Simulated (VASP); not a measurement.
# Bi2Se3 (C2/m) in VASP: a series of runs

Runs on Bi2Se3. Level: PBE. Tasks: single point.

All numbers are computed with VASP 6.6.1; they aren't measurements. Logs are shortened: lines on timing, memory, paths and dates and some standing lists are left out, and cuts for length are marked.

## (1) The cell of the first run

Symmetry: C2/m, No. 12, monoclinic system. Conventional cell: a = 7.249 Å, b = 4.189 Å, c = 10.564 Å, α = 90.00°, β = 102.72°, γ = 90.00°. Bi (site symmetry m) has 6 Se at 2.88 to 3.10 Å within 3.8 Å. Se (site symmetry 2/m) has 6 Bi at 3.10 Å and 12 Se at 4.19 to 4.27 Å within 4.3 Å. Within 3.8 Å of Se (site symmetry m) lie 3 Bi at 2.88 Å.

## (2) Single point, PBE (strain along c alone, the other axes held: -2.0 %, then relaxed in part)

INCAR

```
PREC = Accurate
ENCUT = 520
EDIFF = 1E-6
ISMEAR = 0
SIGMA = 0.02
LREAL = False
LASPH = True
NELM = 60
ALGO = Normal
ISIF = 2
LWAVE = False
LCHARG = False
GGA = PE
NBANDS = 32
```

KPOINTS

```
Automatic mesh
0
Gamma
  6 6 6
```

POSCAR

```
Bi2Se3
1.0
    2.0945825474      1.2540272984     10.3104004544
   -2.0945825474      1.2540272984     10.3104004544
    0.0000000000     -2.3702432833     10.2945354188
Bi Se
2 3
Direct
    0.3942104677      0.3942104677      0.4005703792
    0.6057895323      0.6057895323      0.5994296208
    0.0000000000      0.0000000000      0.0000000000
    0.2234552816      0.2234552816      0.2120678810
    0.7765447184      0.7765447184      0.7879321190
```

Potentials or basis: VASP PAW PBE potentials, release 64 (Bi_d, Se).

Started as:

```console
$ cat potpaw_PBE.64/Bi_d/POTCAR potpaw_PBE.64/Se/POTCAR > POTCAR
$ mpirun -np 1 vasp_std > vasp.out
```

OUTCAR:

```text
PREC = Accurate
   ENCUT = 520
   EDIFF = 1E-6
   ISMEAR = 0
   LREAL = False
   LASPH = True
   NELM = 60
   ISIF = 2
   GGA = PE

 ion  position               nearest neighbor table
   1  0.394  0.394  0.401-   5 2.88   5 2.88   5 2.88   3 3.10   3 3.10   3 3.10
   2  0.606  0.606  0.599-   4 2.88   4 2.88   4 2.88   3 3.10   3 3.10   3 3.10
   3  0.000  0.000  0.000-   2 3.10   2 3.10   1 3.10   1 3.10   2 3.10   1 3.10
   4  0.223  0.223  0.212-   2 2.88   2 2.88   2 2.88
   5  0.777  0.777  0.788-   1 2.88   1 2.88   1 2.88

  LATTYP: Found a base centered monoclinic cell.
 ALAT       =     7.2486106113
 B/A-ratio  =     0.5779266289
 C/A-ratio  =     1.4573658729
 COS(beta)  =    -0.2201045232

  Lattice vectors:

 A1 = (   2.0945825474,   3.6242705817,   0.0158650356)
 A2 = (  -2.0945825474,   3.6242705817,   0.0158650356)
 A3 = (   0.0000000000,  -2.3702432833,  10.2945354188)

Analysis of symmetry for initial positions (statically):
=====================================================================
 Subroutine PRICEL returns:
 Original cell was already a primitive cell.

 Routine SETGRP: Setting up the symmetry group for a
 base centered monoclinic supercell.

 Subroutine GETGRP returns: Found  4 space group operations
 (whereof  4 operations were pure point group operations)
 out of a pool of  4 trial point group operations.

The static configuration has the point symmetry C_2h.

Analysis of symmetry for dynamics (positions and initial velocities):
=====================================================================
 Subroutine PRICEL returns:
 Original cell was already a primitive cell.

 Routine SETGRP: Setting up the symmetry group for a
 base centered monoclinic supercell.

 Subroutine GETGRP returns: Found  4 space group operations
 (whereof  4 operations were pure point group operations)
 out of a pool of  4 trial point group operations.

The dynamic configuration has the point symmetry C_2h.

 Subroutine INISYM returns: Found  4 space group operations
 (whereof  4 operations are pure point group operations),
 and found     1 'primitive' translations

----------------------------------------------------------------------------------------

                                     Primitive cell

  volume of cell :     156.4560

  direct lattice vectors                    reciprocal lattice vectors
     2.094582547  1.254027298 10.310400454     0.238711050  0.137819889  0.031732046
[... 94 lines left out ...]
   EDIFFG = 0.1E-04   stopping-criterion for IOM
   NSW    =      0    number of steps for IOM
   IBRION =     -1    ionic relax: 0-MD 1-quasi-New 2-CG
   NFREE  =      0    steps in history (QN), initial steepest desc. (CG)
   ISIF   =      2    stress and relaxation
   ISYM   =      2    0-nonsym 1-usesym 2-fastsym
   POTIM  = 0.5000    time-step for ionic-motion
   TEBEG  =    0.0;   TEEND  =   0.0 temperature during run
   PSTRESS=    0.0 pullay stress
   NELECT =      48.0000    total number of electrons
   NUPDOWN=      -1.0000    fix difference up-down
   EMIN   =  10.00;   EMAX   =-10.00  energy-range for DOS
   EFERMI =   0.00;   METHOD = LEGACY
   ISMEAR =     0;   SIGMA  =   0.02  broadening in eV -4-tet -1-fermi 0-gaus
   EFERMI_NEDOS =   21; number of points for ismear=-14 and -15
   IALGO  =     38    algorithm
   IMIX   =      4    mixing-type and parameters
     AMIX     =   0.40;   BMIX     =  1.00
     AMIX_MAG =   1.60;   BMIX_MAG =  1.00
  volume/ion in A,a.u.               =      31.29       211.16
  Fermi-wavevector in a.u.,A,eV,Ry     =   1.104141  2.086524 16.587229  1.219127
  Thomas-Fermi vector in A             =   2.240609
   LORBIT       =      0    0 simple, 1 ext, 2 COOP (PROOUT), +10 PAW based schemes
   GGA     = PE    functional components
   LHFCALC =     F    Hartree Fock is set to
   AEXX    =    0.0000 exact exchange contribution
   IVDW    =     0    specifies the selected vdW correction
   LEPSILON=     F    determine dielectric tensor
   LRPA    =     F    only Hartree local field effects (RPA)
 non-spin polarized calculation
 Gauss-broadening in eV      SIGMA  =   0.02
  energy-cutoff  :      520.00
  volume of cell :      156.46
 maximum number of plane-waves:      4243
   NGX = 39   NGY = 39   NGZ = 39

 number of electron      48.0000000 magnetization

 Free energy of the ion-electron system (eV)
  ---------------------------------------------------
  ext. energy  EPLUGINS =         0.00000000
  ---------------------------------------------------
  free energy    TOTEN  =       -20.23511475 eV

  energy without entropy =      -20.23511475  energy(sigma->0) =      -20.23511475

 E-fermi :   3.7072     XC(G=0):  -8.9589

 val. band max:        3.5485943446   @ k =   0.0000   0.0000   0.0000
 cond. band min:       4.1896985172   @ k =   0.0000   0.0000   0.0000
 fundamental gap:      0.6411041726
 Fermi energy:         3.7071612002

 k-point     1 :       0.0000    0.0000    0.0000
  band No.  band energies     occupation
      1     -19.1675      2.00000
      2     -19.1674      2.00000
      3     -19.1662      2.00000
      4     -19.1661      2.00000
      5     -19.1630      2.00000
      6     -19.1609      2.00000
[... 829 lines left out ...]
     31       8.3570      0.00000
     32      10.5444      0.00000

 [... further k-points ...]

------------------------ aborting loop because EDIFF is reached ----------------------------------------

  FORCE on cell =-STRESS in cart. coord.  units (eV):
  Direction    XX          YY          ZZ          XY          YZ          ZX
  --------------------------------------------------------------------------------------
  -------------------------------------------------------------------------------------
  Total        0.0587904      0.0658050      0.0797926      0.0000000     -0.0367440      0.0000000
  in kB        0.6020387      0.6738716      0.8171105      0.0000000     -0.3762749      0.0000000
  external PRESSURE =       0.6976736 kB  Pullay stress =       0.0000000 kB

 VOLUME and BASIS-vectors are now :
 -----------------------------------------------------------------------------
  energy-cutoff  :      520.00
  volume of cell :      156.46
      direct lattice vectors                 reciprocal lattice vectors
     2.094582547  1.254027298 10.310400454     0.238711050  0.137819889  0.031732046
    -2.094582547  1.254027298 10.310400454    -0.238711050  0.137819889  0.031732046
     0.000000000 -2.370243283 10.294535419     0.000000000 -0.276064570  0.033577019

 POSITION                                       TOTAL-FORCE (eV/Angst)
 -----------------------------------------------------------------------------------
      0.00000      0.03925     12.25262         0.000000      0.001136     -0.008305
      0.00000      0.09856     18.66271         0.000000     -0.001136      0.008305
      0.00000      0.00000      0.00000         0.000000      0.000000     -0.000000
      0.00000      0.05779      6.79097         0.000000      0.002221     -0.009332
      0.00000      0.08003     24.12437         0.000000     -0.002221      0.009332
 -----------------------------------------------------------------------------------
    total drift:                               -0.000000      0.000000     -0.000000

  FREE ENERGIE OF THE ION-ELECTRON SYSTEM (eV)
  ---------------------------------------------------
  free  energy   TOTEN  =       -20.2351147458 eV

  energy  without entropy=      -20.2351147458  energy(sigma->0) =      -20.23511475
```

OSZICAR:

```text
N       E                     dE             d eps       ncg     rms          rms(c)
DAV:   1     0.459644277145E+03    0.45964E+03   -0.22659E+04  4352   0.151E+03
DAV:   2     0.326967324780E+02   -0.42695E+03   -0.40932E+03  4504   0.395E+02
DAV:   3    -0.189177123401E+02   -0.51614E+02   -0.49385E+02  5696   0.148E+02
DAV:   4    -0.210351557271E+02   -0.21174E+01   -0.21094E+01  4824   0.319E+01
DAV:   5    -0.211132525055E+02   -0.78097E-01   -0.78086E-01  6344   0.621E+00    0.502E+00
DAV:   6    -0.202159248252E+02    0.89733E+00   -0.12103E+00  5968   0.765E+00    0.302E+00
DAV:   7    -0.202264912484E+02   -0.10566E-01   -0.38487E-01  4872   0.256E+00    0.164E+00
DAV:   8    -0.202337730606E+02   -0.72818E-02   -0.43857E-02  5208   0.115E+00    0.543E-01
DAV:   9    -0.202348090284E+02   -0.10360E-02   -0.20622E-03  6144   0.432E-01    0.136E-01
DAV:  10    -0.202350178419E+02   -0.20881E-03   -0.10868E-03  5016   0.166E-01    0.587E-02
DAV:  11    -0.202350769998E+02   -0.59158E-04   -0.12978E-04  4952   0.739E-02    0.330E-02
DAV:  12    -0.202351136683E+02   -0.36669E-04   -0.59070E-05  4696   0.368E-02    0.680E-03
DAV:  13    -0.202351148629E+02   -0.11946E-05   -0.32092E-06  4784   0.151E-02    0.426E-03
DAV:  14    -0.202351147458E+02    0.11709E-06   -0.79213E-07  3296   0.589E-03
   1 F= -.20235115E+02 E0= -.20235115E+02  d E =-.262386E-31
```

stdout:

```text
POSCAR found type information on POSCAR BiSe
 POSCAR found :  2 types and       5 ions
 scaLAPACK will be used
 LDA part: xc-table for (Slater+PW92), standard interpolation
 POSCAR, INCAR and KPOINTS ok, starting setup
 FFT: planning ... GRIDC
 FFT: planning ... GRID_SOFT
 FFT: planning ... GRID
 WAVECAR not read
 entering main loop
```

Wall time 14 min (1 thread of AMD EPYC 9R45 (Zen 5), shared host); peak memory 1 GiB.

Results:

```yaml
Free_energy: -20.2351 eV
Pressure: 0.1 GPa
Largest_force: 0.010 eV/Å
Band_gap_on_the_k_mesh: 0.64 eV
```

Forces in eV/Å, atoms in the order of the input:
```
Bi   0.000  0.001 -0.008
Bi   0.000 -0.001  0.008
Se   0.000  0.000  0.000
Se   0.000  0.002 -0.009
Se   0.000 -0.002  0.009
```

Caveat: the cell differs from its parent crystal (strain along c alone, the other axes held: -2.0 %, then relaxed in part); spin-orbit coupling is left out, which moves the levels of the heavy elements. A k mesh can miss the band edges.

## (3) Single point, PBE

INCAR

```
SYSTEM = Bi2Se3
PREC     = Accurate       ! precision mode
ENCUT    = 520            ! plane-wave cutoff, eV
EDIFF    = 1E-7           ! SCF threshold, eV
ISMEAR   = 0              ! smearing method
SIGMA    = 0.02           ! smearing width, eV
LREAL    = .FALSE.        ! projectors in reciprocal space
LASPH    = .TRUE.         ! aspherical terms in the spheres
NELM     = 80             ! most SCF steps
ALGO     = Normal         ! electronic algorithm
ISIF     = 2              ! what is computed and relaxed
LWAVE    = .FALSE.        ! write WAVECAR
LCHARG   = .FALSE.        ! write CHGCAR
GGA      = PE             ! functional
NBANDS   = 32             ! bands
```

KPOINTS

```
Automatic mesh
0
G
  6 6 6
  0 0 0
```

POSCAR is that of step 2.

Potentials or basis: VASP PAW PBE potentials, release 64 (Bi_d, Se).

Started as:

```console
$ cat potpaw_PBE.64/Bi_d/POTCAR potpaw_PBE.64/Se/POTCAR > POTCAR
$ mpirun -np 1 vasp_std > vasp.out
```

Wall time 15 min (1 thread of AMD EPYC 9R45 (Zen 5), shared host); peak memory 1 GiB.

The run converged. Its results:

```
Free energy            : -20.2351 eV
Pressure               : 0.1 GPa
Largest force          : 0.010 eV/Å
Band gap on the k mesh : 0.64 eV
```

Forces in eV/Å, atoms in the order of the input:
```
Bi   0.000  0.001 -0.008
Bi   0.000 -0.001  0.008
Se   0.000  0.000  0.000
Se   0.000  0.002 -0.009
Se   0.000 -0.002  0.009
```

Levels at points of the mesh, in eV from the valence-band top:
```tsv
k point	band 21	band 22	band 23	band 24	band 25	band 26	band 27	band 28
(0.00, 0.00, 0.00)	-1.22	-0.77	-0.77	0.00	0.64	1.92	1.92	2.46
(0.50, 0.00, 0.00)	-2.14	-1.33	-0.86	-0.44	1.36	2.54	3.15	3.35
(0.50, 0.50, 0.00)	-1.62	-1.16	-0.99	-0.79	1.70	2.43	2.79	3.31
(0.00, 0.00, 0.50)	-2.14	-1.31	-0.86	-0.45	1.34	2.53	3.12	3.37
(0.50, 0.00, 0.50)	-1.62	-1.13	-0.98	-0.79	1.67	2.45	2.79	3.33
(0.50, 0.50, 0.50)	-0.98	-0.83	-0.82	-0.27	0.80	2.01	2.02	2.41
```

Caveat: spin-orbit coupling is left out, which moves the levels of the heavy elements.

## (4) Single point, PBE (strain along c alone, the other axes held: +2.0 %, then relaxed in part)

INCAR

```
PREC = Accurate ; ENCUT = 520
EDIFF = 1E-6 ; ISMEAR = 0
SIGMA = 0.02 ; LREAL = F
LASPH = T ; NELM = 100
ALGO = Normal ; ISIF = 2
LWAVE = F ; LCHARG = F
GGA = PE ; NBANDS = 32
```

KPOINTS

```
Automatic mesh
0
Gamma
  6 6 6
```

POSCAR

```
Bi2Se3
1.0
    2.0945825474      1.1645882969     10.6988555025
   -2.0945825474      1.1645882969     10.6988555025
    0.0000000000     -2.4669879071     10.7147205380
Bi Se
2 3
Direct
    0.3961225558      0.3961225558      0.3898473524
    0.6038774442      0.6038774442      0.6101526476
    0.0000000000      0.0000000000      0.0000000000
    0.2201095012      0.2201095012      0.2315785570
    0.7798904988      0.7798904988      0.7684214430
```

Started as:

```console
$ cat potpaw_PBE.64/Bi_d/POTCAR potpaw_PBE.64/Se/POTCAR > POTCAR
$ mpirun -np 1 vasp_std > vasp.out
```

Run time: 24 min. Hardware: 1 thread of AMD EPYC 9R45 (Zen 5), shared host; peak memory 1.2 GiB.

It converged, with:

```yaml
Free_energy: -20.2347 eV
Pressure: -0.1 GPa
Largest_force: 0.011 eV/Å
Band_gap_on_the_k_mesh: 0.73 eV (least direct gap 0.83 eV)
```

Forces on the atoms (eV/Å):
```
Bi   0.000  0.000 -0.009
Bi   0.000  0.000  0.009
Se   0.000  0.000  0.000
Se   0.000 -0.001 -0.011
Se   0.000  0.001  0.011
```

Levels at points of the mesh, in eV from the valence-band top:
```tsv
k point	band 22	band 23	band 24	band 25	band 26	band 27
(0.00, 0.00, 0.00)	-0.69	-0.69	-0.10	0.73	2.03	2.03
(0.50, 0.00, 0.00)	-1.13	-0.80	-0.47	1.48	2.68	3.10
(0.50, 0.50, 0.00)	-0.97	-0.86	-0.74	1.70	2.62	2.83
(0.00, 0.00, 0.50)	-1.14	-0.79	-0.47	1.51	2.69	3.11
(0.50, 0.00, 0.50)	-1.00	-0.86	-0.73	1.72	2.62	2.82
(0.50, 0.50, 0.50)	-0.72	-0.71	-0.34	0.83	2.08	2.08
```

Caveat: the cell differs from its parent crystal (strain along c alone, the other axes held: +2.0 %, then relaxed in part); spin-orbit coupling is left out, which moves the levels of the heavy elements.

## (5) Single point, PBE (biaxial strain in the a-b plane: -2.0 %, then relaxed in part)

INCAR

```
SYSTEM = Bi2Se3
PREC = Accurate ; ENCUT = 520
EDIFF = 1E-6 ; ISMEAR = 0
SIGMA = 0.02 ; LREAL = .False.
LASPH = .True. ; NELM = 100
ALGO = Normal ; ISIF = 2
LWAVE = .False. ; LCHARG = .False.
GGA = PE ; NBANDS = 32
```

KPOINTS

```
regular mesh
0
Gamma
  6 6 6
  0 0 0
```

POSCAR

```
Bi2Se3
1.0
    2.0526908875      1.1315171218     10.3005655288
   -2.0526908875      1.1315171218     10.3005655288
    0.0000000000     -2.5179223590     10.3305129396
Bi Se
2 3
Direct
    0.3971586983      0.3971586983      0.3954873408
    0.6028413017      0.6028413017      0.6045126592
    0.0000000000      0.0000000000      0.0000000000
    0.2172131716      0.2172131716      0.2225680567
    0.7827868284      0.7827868284      0.7774319433
```

Started as:

```console
$ cat potpaw_PBE.64/Bi_d/POTCAR potpaw_PBE.64/Se/POTCAR > POTCAR
$ mpirun -np 1 vasp_std > vasp.out
```

It took 47 min on 1 thread of Oxide Virtual Turin-like, shared host; peak memory 1 GiB.

Results (log left out):

* Free energy: -20.2229 eV
* Pressure: 0.5 GPa
* Largest force: 0.011 eV/Å
* Band gap on the k mesh: 0.64 eV

Forces in eV/Å, atoms in the order of the input:
```
Bi   0.000  0.000 -0.009
Bi   0.000  0.000  0.009
Se   0.000  0.000  0.000
Se   0.000  0.000 -0.011
Se   0.000  0.000  0.011
```

Stress tensor (GPa, compression positive):
```
1.25 0.00 0.00
0.00 0.02 0.02
0.00 0.02 0.15
```

Levels at points of the mesh, in eV from the valence-band top:
```tsv
k point	band 22	band 23	band 24	band 25	band 26	band 27
(0.00, 0.00, 0.00)	-0.84	-0.74	0.00	0.64	1.87	1.97
(0.50, 0.00, 0.00)	-1.45	-0.96	-0.52	1.23	2.42	3.03
(0.50, 0.50, 0.00)	-1.16	-0.94	-0.83	1.72	2.40	2.84
(0.00, 0.00, 0.50)	-1.44	-0.81	-0.40	1.46	2.58	3.09
(0.50, 0.00, 0.50)	-1.26	-1.09	-0.90	1.58	2.31	2.69
(0.50, 0.50, 0.50)	-0.88	-0.79	-0.33	0.82	1.98	2.06
```

Caveat: the cell differs from its parent crystal (biaxial strain in the a-b plane: -2.0 %, then relaxed in part); spin-orbit coupling is left out, which moves the levels of the heavy elements.

## (6) The runs side by side

| cell | gap on the mesh (eV) | pressure (GPa) | largest force (eV/Å) |
| --- | --- | --- | --- |
| a = 10.595, b = 10.595, c = 10.564 Å, angles 22.8°, 5 atoms, atomic positions A | 0.64 | 0.1 | 0.01 |
| a = 10.964, b = 10.964, c = 10.995 Å, angles 22.0°, 5 atoms, atomic positions B | 0.73 | -0.1 | 0.01 |
| a = 10.564, b = 10.564, c = 10.633 Å, angles 22.8, 22.8, 22.4°, 5 atoms, atomic positions C | 0.64 | 0.5 | 0.01 |

Alike in all rows: task single point; level PBE; potentials or basis VASP PAW PBE potentials, release 64 (Bi_d, Se); no spin polarisation; k mesh 6 × 6 × 6; cutoff (eV) 520; smearing gaussian 0.02 eV.

Caveats: spin-orbit coupling is left out, which moves the levels of the heavy elements.

Absolute energies hang on the potentials; compare differences alone.
